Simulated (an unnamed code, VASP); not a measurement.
## Na2S: VASP beside the unnamed code

File INCAR:

```
SYSTEM = Na2S
  PREC = Accurate
  ENCUT = 500
  EDIFF = 1E-6
  ISMEAR = 0
  SIGMA = 0.05
  LREAL = .False.
  LASPH = .True.
  NELM = 120
  ALGO = Normal
  ISIF = 2
  LWAVE = .False.
  LCHARG = .True.
  GGA = PE
  LELF = .True.
  LVHAR = .True.
  NBANDS = 17
  GGA_COMPAT = .False.
```

The input KPOINTS:

```
regular mesh
0
Gamma
  6 6 6
  0 0 0
```

Contents of POSCAR:

```
Na2S
1.0
    0.0000000000      3.1324800000      3.0019600000
    3.1324800000      0.0000000000      3.0019600000
    3.1324800000      3.1324800000      0.0000000000
Na S
2 1
Direct
    0.2500000000      0.2500000000      0.2500000000
    0.7500000000      0.7500000000      0.7500000000
    0.0000000000      0.0000000000      0.0000000000
```

Input for the unnamed code:

```yaml
crystal:
  lattice:
    - [0.0, 3.13248, 3.00196]
    - [3.13248, 0.0, 3.00196]
    - [3.13248, 3.13248, 0.0]
  atoms:
    - { symbol: Na, position: [0.25, 0.25, 0.25] }
    - { symbol: Na, position: [0.75, 0.75, 0.75] }
    - { symbol: S, position: [0.0, 0.0, 0.0] }
basis:
  ecutwfc: 420
kpoints:
  mp_grid: { grid: [6, 6, 6] }
hamiltonian:
  xc: pbe
scf:
  occupations: { method: gaussian, width: 0.05 }
output:
  forces: true
  stress: true
  eigenvalues: true
```

Change from the starting cell: strain -0.040 along x and y, -0.080 along z, atoms carried along.

Alike in both runs: task single point; functional PBE; k mesh 6 × 6 × 6; occupations gaussian, width 0.05 eV; no spin polarisation.

|  | VASP | unnamed code |
| --- | --- | --- |
| version | VASP 6.6.1 | unnamed code |
| potentials or method | VASP PAW PBE potentials, release 64 (Na_pv, S) | scalar-relativistic, plane waves, PAW |
| plane-wave cutoff (eV) | 500 | 420 |
| valence electrons in the cell | 20 | 24 |

|  | VASP | unnamed code | unnamed code less VASP |
| --- | --- | --- | --- |
| gap on the k mesh at the Fermi level (eV) | 3.05 | 3.05 | +0.003 |
| least direct gap on the mesh (eV) | 3.05 | 3.05 | +0.003 |
| pressure (GPa) | 7.7 | 7.7 | -0.05 |
| traceless stress, the component that is largest in VASP (GPa) | 1.06 | 1.06 | 0.000 |

VASP's potentials hold 20 valence electrons a cell and the unnamed code's 24, so a difference there can come from the potentials and not from the codes.

How long it took:

|  | VASP | unnamed code |
| --- | --- | --- |
| wall time | not given | 1.3 s |
| run on | 1 core | 1 thread |
| processor | Intel Xeon 8259CL | Arm Neoverse V2 |
| launch command | `mpirun -np 1 vasp_std > vasp.out` | `dft run input.yaml --threads 1 --pin off --max-ram 2560MiB --backend cpu --events-out ev --progress --plain --runs-dir out` |

Each time is that of a single run on a host shared with other jobs, which can slow it. A time includes anything else that the run computed. The unnamed code was a development build.
